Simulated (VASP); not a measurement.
# TaSi (P4/mmm) in VASP: notebook

TaSi is run at these levels: PBE; tasks: single point, relaxation of cell and atoms.

Program: VASP 6.6.1. These are calculated values, not measurements. Logs are shortened: lines on timing, memory, paths and dates and some standing lists are left out, and cuts for length are marked.

## (1) The cell of the first run

The structure is tetragonal, space group P4/mmm (No. 123). The conventional cell has a = 2.932 Å, b = 2.932 Å, c = 3.632 Å, α = 90.00°, β = 90.00°, γ = 90.00°. Within 3.7 Å of Ta (site symmetry 4/mmm) lie 8 Si at 2.76 Å and 6 Ta at 2.93 to 3.63 Å. Si (site symmetry 4/mmm) has 8 Ta at 2.76 Å and 6 Si at 2.93 to 3.63 Å within 3.7 Å.

## (2) Single point, PBE

Contents of INCAR:

```
PREC     = Accurate       # precision mode
ENCUT    = 520            # plane-wave cutoff, eV
EDIFF    = 1E-6           # SCF threshold, eV
ISMEAR   = 0              # smearing method
SIGMA    = 0.1            # smearing width, eV
LREAL    = False          # projectors in reciprocal space
LASPH    = True           # aspherical terms in the spheres
NELM     = 100            # most SCF steps
ALGO     = Normal         # electronic algorithm
ISIF     = 2              # what is computed and relaxed
LWAVE    = False          # write WAVECAR
LCHARG   = False          # write CHGCAR
GGA      = PE             # functional
NBANDS   = 14             # bands
```

Contents of KPOINTS:

```
Automatic mesh
0
Gamma
  14 14 12
```

Contents of POSCAR:

```
TaSi
1.0
    2.9321715296      0.0000000000      0.0000000000
    0.0000000000      2.9321715296      0.0000000000
    0.0000000000      0.0000000000      3.6323645787
Ta Si
1 1
Direct
    0.5000000000      0.5000000000      0.5000000000
    0.0000000000      0.0000000000      0.0000000000
```

Potentials or basis: VASP PAW PBE potentials, release 64 (Ta_pv, Si).

Started as:

```sh
cat potpaw_PBE.64/Ta_pv/POTCAR potpaw_PBE.64/Si/POTCAR > POTCAR
mpirun -np 1 vasp_std > vasp.out
```

OUTCAR:

```text
PREC = Accurate
   ENCUT = 520
   EDIFF = 1E-6
   ISMEAR = 0
   LREAL = False
   LASPH = True
   NELM = 100
   ISIF = 2
   GGA = PE

 ion  position               nearest neighbor table
   1  0.500  0.500  0.500-   2 2.76   2 2.76   2 2.76   2 2.76   2 2.76   2 2.76   2 2.76   2 2.76

   2  0.000  0.000  0.000-   1 2.76   1 2.76   1 2.76   1 2.76   1 2.76   1 2.76   1 2.76   1 2.76

  LATTYP: Found a simple tetragonal cell.
 ALAT       =     2.9321715296
 C/A-ratio  =     1.2387967559

  Lattice vectors:

 A1 = (   2.9321715296,   0.0000000000,   0.0000000000)
 A2 = (   0.0000000000,   2.9321715296,   0.0000000000)
 A3 = (   0.0000000000,   0.0000000000,   3.6323645787)

Analysis of symmetry for initial positions (statically):
=====================================================================
 Subroutine PRICEL returns:
 Original cell was already a primitive cell.

 Routine SETGRP: Setting up the symmetry group for a
 simple tetragonal supercell.

 Subroutine GETGRP returns: Found 16 space group operations
 (whereof 16 operations were pure point group operations)
 out of a pool of 16 trial point group operations.

The static configuration has the point symmetry D_4h.

Analysis of symmetry for dynamics (positions and initial velocities):
=====================================================================
 Subroutine PRICEL returns:
 Original cell was already a primitive cell.

 Routine SETGRP: Setting up the symmetry group for a
 simple tetragonal supercell.

 Subroutine GETGRP returns: Found 16 space group operations
 (whereof 16 operations were pure point group operations)
 out of a pool of 16 trial point group operations.

The dynamic configuration has the point symmetry D_4h.

 Subroutine INISYM returns: Found 16 space group operations
 (whereof 16 operations are pure point group operations),
 and found     1 'primitive' translations

----------------------------------------------------------------------------------------

                                     Primitive cell

  volume of cell :      31.2297

  direct lattice vectors                    reciprocal lattice vectors
     2.932171530  0.000000000  0.000000000     0.341044168  0.000000000  0.000000000
     0.000000000  2.932171530  0.000000000     0.000000000  0.341044168  0.000000000
     0.000000000  0.000000000  3.632364579     0.000000000  0.000000000  0.275302762

  length of vectors
     2.932171530  2.932171530  3.632364579     0.341044168  0.341044168  0.275302762

  position of ions in fractional coordinates (direct lattice)
     0.500000000  0.500000000  0.500000000
     0.000000000  0.000000000  0.000000000

  ion indices of the primitive-cell ions
   primitive index   ion index
                 1           1
                 2           2

----------------------------------------------------------------------------------------

 KPOINTS: Automatic mesh

Automatic generation of k-mesh.
 Grid dimensions read from file:
 generate k-points for:   14   14   12

 Generating k-lattice:

  Cartesian coordinates                     Fractional coordinates (reciprocal lattice)
     0.024360298  0.000000000  0.000000000     0.071428571  0.000000000  0.000000000
     0.000000000  0.024360298  0.000000000     0.000000000  0.071428571  0.000000000
     0.000000000  0.000000000  0.022941897     0.000000000  0.000000000  0.083333333

  Length of vectors
     0.024360298  0.024360298  0.022941897

  Shift w.r.t. Gamma in fractional coordinates (k-lattice)
     0.000000000  0.000000000  0.000000000

 Subroutine IBZKPT returns following result:
 ===========================================

 Found    252 irreducible k-points:

 Following reciprocal coordinates:
            Coordinates               Weight
  0.000000  0.000000  0.000000      1.000000
  0.071429  0.000000  0.000000      4.000000
  0.142857  0.000000  0.000000      4.000000
  0.214286  0.000000  0.000000      4.000000
  0.285714  0.000000  0.000000      4.000000
  0.357143  0.000000  0.000000      4.000000
[... 16 lines left out ...]
  0.285714  0.214286  0.000000      8.000000
  0.357143  0.214286  0.000000      8.000000
 [... further k-points ...]
   k-points           NKPTS =    252   k-points in BZ     NKDIM =    252   number of bands    NBANDS=     14
   number of dos      NEDOS =    301   number of ions     NIONS =      2
   total plane-waves  NPLWV =  16128
   dimension x,y,z NGX =    24 NGY =   24 NGZ =   28
   dimension x,y,z NGXF=    48 NGYF=   48 NGZF=   56
   ions per type =               1   1
   NGX,Y,Z   is equivalent  to a cutoff of  13.61, 13.61, 12.82 a.u.
   NGXF,Y,Z  is equivalent  to a cutoff of  27.21, 27.21, 25.63 a.u.
 SYSTEM =  unknown system
   PREC   = accura    normal or accurate (medium, high low for compatibility)
   ISTART =      0    job   : 0-new  1-cont  2-samecut
   ICHARG =      2    charge: 1-file 2-atom 10-const
   ISPIN  =      1    spin polarized calculation?
   LNONCOLLINEAR =      F non collinear calculations
   LSORBIT =      F    spin-orbit coupling
   LASPH  =      T    aspherical Exc in radial PAW
   ENCUT  =  520.0 eV  38.22 Ry    6.18 a.u.   5.45  5.45  6.75*2*pi/ulx,y,z
   NELM   =    100;   NELMIN=  2; NELMDL= -5     # of ELM steps
   EDIFF  = 0.1E-05   stopping-criterion for ELM
   LREAL  =      F    real-space projection
   EDIFFG = 0.1E-04   stopping-criterion for IOM
   NSW    =      0    number of steps for IOM
   IBRION =     -1    ionic relax: 0-MD 1-quasi-New 2-CG
   NFREE  =      0    steps in history (QN), initial steepest desc. (CG)
   ISIF   =      2    stress and relaxation
   ISYM   =      2    0-nonsym 1-usesym 2-fastsym
   POTIM  = 0.5000    time-step for ionic-motion
   TEBEG  =    0.0;   TEEND  =   0.0 temperature during run
   PSTRESS=    0.0 pullay stress
   NELECT =      15.0000    total number of electrons
   NUPDOWN=      -1.0000    fix difference up-down
   EMIN   =  10.00;   EMAX   =-10.00  energy-range for DOS
   EFERMI =   0.00;   METHOD = LEGACY
   ISMEAR =     0;   SIGMA  =   0.10  broadening in eV -4-tet -1-fermi 0-gaus
   EFERMI_NEDOS =   21; number of points for ismear=-14 and -15
   IALGO  =     38    algorithm
   IMIX   =      4    mixing-type and parameters
     AMIX     =   0.40;   BMIX     =  1.00
     AMIX_MAG =   1.60;   BMIX_MAG =  1.00
  volume/ion in A,a.u.               =      15.61       105.37
  Fermi-wavevector in a.u.,A,eV,Ry     =   1.282082  2.422784 22.364368  1.643735
  Thomas-Fermi vector in A             =   2.414414
   LORBIT       =      0    0 simple, 1 ext, 2 COOP (PROOUT), +10 PAW based schemes
   GGA     = PE    functional components
   LHFCALC =     F    Hartree Fock is set to
   AEXX    =    0.0000 exact exchange contribution
   IVDW    =     0    specifies the selected vdW correction
   LEPSILON=     F    determine dielectric tensor
   LRPA    =     F    only Hartree local field effects (RPA)
 non-spin polarized calculation
 Gauss-broadening in eV      SIGMA  =   0.10
  energy-cutoff  :      520.00
  volume of cell :       31.23
 maximum number of plane-waves:       862
 NGX is ok and might be reduce to    24
   NGX = 11   NGY = 11   NGZ = 13

 number of electron      15.0000003 magnetization

 Free energy of the ion-electron system (eV)
  ---------------------------------------------------
  ext. energy  EPLUGINS =         0.00000000
  ---------------------------------------------------
  free energy    TOTEN  =       -17.44925943 eV

  energy without entropy =      -17.44127386  energy(sigma->0) =      -17.44526664

 E-fermi :   8.4626     XC(G=0): -12.1605

 val. band max:        8.4569888381   @ k =   0.5000   0.2857   0.3333
 cond. band min:       8.4652683409   @ k =   0.5000   0.2857   0.1667
 fundamental gap:      0.0082795028
 Fermi energy:         8.4625513897

 k-point     1 :       0.0000    0.0000    0.0000
  band No.  band energies     occupation
      1     -26.2058      2.00000
      2     -25.7976      2.00000
      3     -25.7976      2.00000
      4      -3.9061      2.00000
      5       4.7110      2.00000
      6       5.4373      2.00000
      7       7.4957      2.00000
      8      10.6031      0.00000
      9      10.6031      0.00000
     10      12.1027      0.00000
     11      12.1027      0.00000
     12      12.4372      0.00000
     13      15.6866      0.00000
     14      17.1103      0.00000

 k-point     2 :       0.0714    0.0000    0.0000
  band No.  band energies     occupation
      1     -26.2020      2.00000
      2     -25.8325      2.00000
      3     -25.7946      2.00000
      4      -3.7993      2.00000
      5       4.8041      2.00000
      6       5.4713      2.00000
      7       7.2821      2.00000
      8      10.6402      0.00000
      9      10.8050      0.00000
     10      11.4980      0.00000
     11      11.5153      0.00000
     12      13.0098      0.00000
     13      15.9572      0.00000
     14      17.4104      0.00000

 k-point     3 :       0.1429    0.0000    0.0000
  band No.  band energies     occupation
      1     -26.1914      2.00000
      2     -25.9293      2.00000
      3     -25.7862      2.00000
      4      -3.4850      2.00000
      5       5.0512      2.00000
      6       5.4810      2.00000
      7       6.7790      2.00000
      8      10.5500      0.00000
      9      10.7465      0.00000
     10      10.7495      0.00000
     11      11.2946      0.00000
     12      13.6953      0.00000
     13      16.2541      0.00000
     14      17.5456      0.00000
[... 324 lines left out ...]
 k-point    23 :       0.2857    0.2143    0.0000
  band No.  band energies     occupation
      1     -26.1842      2.00000
      2     -26.1302      2.00000
      3     -26.0201      2.00000
      4      -1.5088      2.00000
      5       4.6429      2.00000
      6       5.9344      2.00000
      7       5.9794      2.00000
      8       8.4433      1.21414
      9       8.7060      0.00057
     10      11.1198      0.00000
     11      11.8240      0.00000
     12      14.9275      0.00000
     13      16.6722      0.00000
     14      18.1905      0.00000

 k-point    24 :       0.3571    0.2143    0.0000
  band No.  band energies     occupation
      1     -26.3125      2.00000
      2     -26.1151      2.00000
      3     -26.0053      2.00000
      4      -0.7709      2.00000
      5       3.6115      2.00000
      6       5.7323      2.00000
      7       6.2167      2.00000
      8       8.2269      1.99914
      9       8.7493      0.00005
     10      11.9022      0.00000
     11      12.3263      0.00000
     12      14.9474      0.00000
     13      16.0057      0.00000
     14      17.8965      0.00000

 [... further k-points ...]
[... 5 lines left out ...]
  --------------------------------------------------------------------------------------
  -------------------------------------------------------------------------------------
  Total        0.0147562      0.0147562      0.0371387      0.0000000     -0.0000000      0.0000000
  in kB        0.7570369      0.7570369      1.9053250      0.0000000     -0.0000000      0.0000000
  external PRESSURE =       1.1397996 kB  Pullay stress =       0.0000000 kB

 VOLUME and BASIS-vectors are now :
 -----------------------------------------------------------------------------
  energy-cutoff  :      520.00
  volume of cell :       31.23
      direct lattice vectors                 reciprocal lattice vectors
     2.932171530  0.000000000  0.000000000     0.341044168  0.000000000  0.000000000
     0.000000000  2.932171530  0.000000000     0.000000000  0.341044168  0.000000000
     0.000000000  0.000000000  3.632364579     0.000000000  0.000000000  0.275302762

 POSITION                                       TOTAL-FORCE (eV/Angst)
 -----------------------------------------------------------------------------------
      1.46609      1.46609      1.81618         0.000000      0.000000      0.000000
      0.00000      0.00000      0.00000         0.000000      0.000000      0.000000
 -----------------------------------------------------------------------------------
    total drift:                                0.000000     -0.000000     -0.000000

  FREE ENERGIE OF THE ION-ELECTRON SYSTEM (eV)
  ---------------------------------------------------
  free  energy   TOTEN  =       -17.4492594277 eV

  energy  without entropy=      -17.4412738595  energy(sigma->0) =      -17.44526664
```

Run time: 78 s. Hardware: 1 thread of Intel Xeon 8259CL, shared host; peak memory 0.24 GiB.

What came out:

```
Free energy            : -17.4493 eV
Pressure               : 0.1 GPa
Band gap on the k mesh : zero (an odd number of electrons rules out a gap without spin polarisation)
```

Stress tensor (GPa, compression positive):
```
0.08 0.00 0.00
0.00 0.08 0.00
0.00 0.00 0.19
```

Levels at points of the mesh, in eV from the Fermi level:
```
           k point  band 5  band 6  band 7  band 8  band 9  band 10
(0.00, 0.00, 0.00)   -3.75   -3.03   -0.97    2.14    2.14     3.64
(0.50, 0.00, 0.00)   -7.48   -3.61   -1.89    0.10    3.00     4.37
(0.50, 0.50, 0.00)   -3.24   -3.24   -2.60   -1.38   -1.38     2.50
(0.00, 0.00, 0.50)   -8.00   -2.47   -0.12   -0.12    1.26     4.15
(0.50, 0.00, 0.50)   -4.59   -3.56   -3.12    0.82    1.64     2.20
(0.50, 0.50, 0.50)   -5.54   -5.54   -4.05    2.17    3.16     3.50
```

Caveat: spin-orbit coupling is left out, which moves the levels of the heavy elements.

## (3) Relaxation of cell and atoms, PBE

Contents of INCAR:

```
SYSTEM = TaSi
PREC = Accurate
ENCUT = 600
EDIFF = 1E-6
ISMEAR = 0
SIGMA = 0.1
LREAL = .FALSE.
LASPH = .TRUE.
NELM = 60
ALGO = Normal
ISIF = 3
LWAVE = .FALSE.
LCHARG = .FALSE.
GGA = PE
IBRION = 2
NSW = 80
EDIFFG = -0.01
```

Contents of KPOINTS:

```
Automatic mesh
0
G
  14 14 12
  0 0 0
```

Contents of POSCAR:

```
TaSi
1.0
    2.9539274742      0.0000000000      0.0000000000
    0.0000000000      2.9539274742      0.0000000000
    0.0000000000      0.0000000000      3.5841231064
Ta Si
1 1
Direct
    0.5000000000      0.5000000000      0.5000000000
    0.0000000000      0.0000000000      0.0000000000
```

Potentials or basis: VASP PAW PBE potentials, release 64 (Ta_pv, Si).

Started as:

```sh
cat potpaw_PBE.64/Ta_pv/POTCAR potpaw_PBE.64/Si/POTCAR > POTCAR
mpirun -np 1 vasp_std > vasp.out
```

Wall time 3.6 min (1 thread of Intel Xeon 8259CL, shared host); peak memory 0.26 GiB.

Results (log left out):

| Quantity | Value |
| --- | --- |
| Free energy | -17.4498 eV |
| Relaxed volume | 15.63 Å³/atom |
| Relaxed cell | a = 2.932 Å, b = 2.932 Å, c = 3.635 Å, α = 90.00°, β = 90.00°, γ = 90.00° |
| Space group after relaxing (to 0.1 Å) | P4/mmm (No. 123) |
| Energy gained by relaxing | 1.3 meV/atom |
| Ionic steps | 6 |
| Pressure after relaxing | 0.0 GPa |
| Band gap on the k mesh | zero (an odd number of electrons rules out a gap without spin polarisation) |

Step by step:
```tsv
step	energy change (eV)	largest force (eV/Å)	pressure (GPa)	volume (Å³)
1	0.0000	0.0000	0.04	31.27
2	-0.0016	0.0000	-0.14	31.29
3	-0.0024	0.0000	-0.32	31.31
4	-0.0025	0.0000	-0.36	31.31
5	-0.0022	0.0000	0.84	31.11
6	-0.0025	0.0000	0.02	31.25
```

Final structure:
```
CELL_PARAMETERS angstrom
2.93208 0.00000 0.00000
0.00000 2.93208 0.00000
0.00000 0.00000 3.63509
ATOMIC_POSITIONS crystal
Ta 0.50000 0.50000 0.50000
Si 0.00000 0.00000 0.00000
```

Levels at points of the mesh, in eV from the Fermi level:
```
           k point  band 5  band 6  band 7  band 8  band 9  band 10
(0.00, 0.00, 0.00)   -3.75   -3.02   -0.98    2.14    2.14     3.64
(0.50, 0.00, 0.00)   -7.47   -3.62   -1.89    0.11    2.99     4.36
(0.50, 0.50, 0.00)   -3.24   -3.24   -2.60   -1.39   -1.39     2.49
(0.00, 0.00, 0.50)   -8.00   -2.48   -0.12   -0.12    1.25     4.15
(0.50, 0.00, 0.50)   -4.60   -3.56   -3.12    0.82    1.64     2.19
(0.50, 0.50, 0.50)   -5.53   -5.53   -4.06    2.17    3.15     3.50
```

Caveat: spin-orbit coupling is left out, which moves the levels of the heavy elements.
